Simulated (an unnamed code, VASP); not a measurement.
**Na7H in VASP and in the unnamed code**

INCAR

```
PREC     = Accurate       # precision mode
ENCUT    = 600            # plane-wave cutoff, eV
EDIFF    = 1E-6           # SCF threshold, eV
ISMEAR   = 0              # smearing method
SIGMA    = 0.1            # smearing width, eV
LREAL    = F              # projectors in reciprocal space
LASPH    = T              # aspherical terms in the spheres
NELM     = 100            # most SCF steps
ALGO     = Normal         # electronic algorithm
ISIF     = 3              # what is computed and relaxed
LWAVE    = F              # write WAVECAR
LCHARG   = F              # write CHGCAR
GGA      = PE             # functional
IBRION   = 2              # ionic algorithm
NSW      = 90             # ionic steps
EDIFFG   = -0.04          # ionic threshold
```

Contents of KPOINTS:

```
Automatic mesh
0
Gamma
  4 4 4
```

The input POSCAR:

```
Na7H
1.0
   -3.3234869900      3.3234869900      3.3234869900
    3.3234869900     -3.3234869900      3.3234869900
    3.3234869900      3.3234869900     -3.3234869900
Na H
7 1
Direct
    0.0000000000      0.5000000000      0.5000000000
    0.5000000000      0.0000000000      0.5000000000
    0.5000000000      0.5000000000      0.0000000000
    0.4339882500      0.4339882500      0.4339882500
    0.0000000000      0.0000000000      0.5660117500
    0.0000000000      0.5660117500      0.0000000000
    0.5660117500      0.0000000000      0.0000000000
    0.0000000000      0.0000000000      0.0000000000
```

Input for the unnamed code:

```yaml
crystal:
  lattice:
    - [-3.32348699, 3.32348699, 3.32348699]
    - [3.32348699, -3.32348699, 3.32348699]
    - [3.32348699, 3.32348699, -3.32348699]
  atoms:
    - { symbol: Na, position: [0.0, 0.5, 0.5] }
    - { symbol: Na, position: [0.5, 0.0, 0.5] }
    - { symbol: Na, position: [0.5, 0.5, 0.0] }
    - { symbol: Na, position: [0.43398825, 0.43398825, 0.43398825] }
    - { symbol: Na, position: [0.0, 0.0, 0.56601175] }
    - { symbol: Na, position: [0.0, 0.56601175, 0.0] }
    - { symbol: Na, position: [0.56601175, 0.0, 0.0] }
    - { symbol: H, position: [0.0, 0.0, 0.0] }
basis:
  ecutwfc: 420
kpoints:
  mp_grid: { grid: [4, 4, 4] }
hamiltonian:
  xc: pbe
scf:
  occupations: { method: gaussian, width: 0.1 }
  lower_state_search: "off"
output:
  forces: true
  stress: true
  eigenvalues: true
relax:
  adjacent_minimum: "off"
  f_tol: 0.04
  max_steps: 70
  cell: { stress_tol: 0.4 }
```

Alike in both runs: task relaxation of cell and atoms; functional PBE; k mesh 4 × 4 × 4; occupations gaussian, width 0.1 eV; no spin polarisation.

|  | VASP | unnamed code |
| --- | --- | --- |
| version | VASP 6.6.1 | unnamed code |
| potentials or method | VASP PAW PBE potentials, release 64 (Na_pv, H), cutoff 600 eV | scalar-relativistic, plane waves, PAW |
| valence electrons in the cell | 50 | 64 |

|  | VASP | unnamed code | unnamed code less VASP |
| --- | --- | --- | --- |
| gap on the k mesh at the Fermi level, each at its own relaxed structure (eV) | none | none | - |
| relaxed volume (Å³/atom) | 32.43 | 32.49 | +0.066 |
| relaxed cell length with the largest relative difference (Å) | 6.959 | 6.964 | +0.0047 |

A gap of «none» marks a metal or a gap that the smearing closes. VASP's potentials hold 50 valence electrons a cell and the unnamed code's 64, so a difference there can come from the potentials and not from the codes.

Noted on VASP's run: the volume moved by over 15 %.

How long it took:

|  | VASP | unnamed code |
| --- | --- | --- |
| wall time | not given | 17 s |
| run on | 1 core | 1 thread |
| processor | virtual AMD Turin | Intel Xeon 6975P-C (Granite Rapids) |
| launch command | `mpirun -np 1 vasp_std > vasp.out` | `dft run input.yaml --threads 1 --pin off --max-ram 2560MiB --backend cpu --events-out ev --progress --plain --runs-dir out` |

Each run was timed once on a shared host, so it is rough. The unnamed code's time covers its whole relaxation, of 9 steps. The unnamed code was a development build. These times show the scale of the cost.
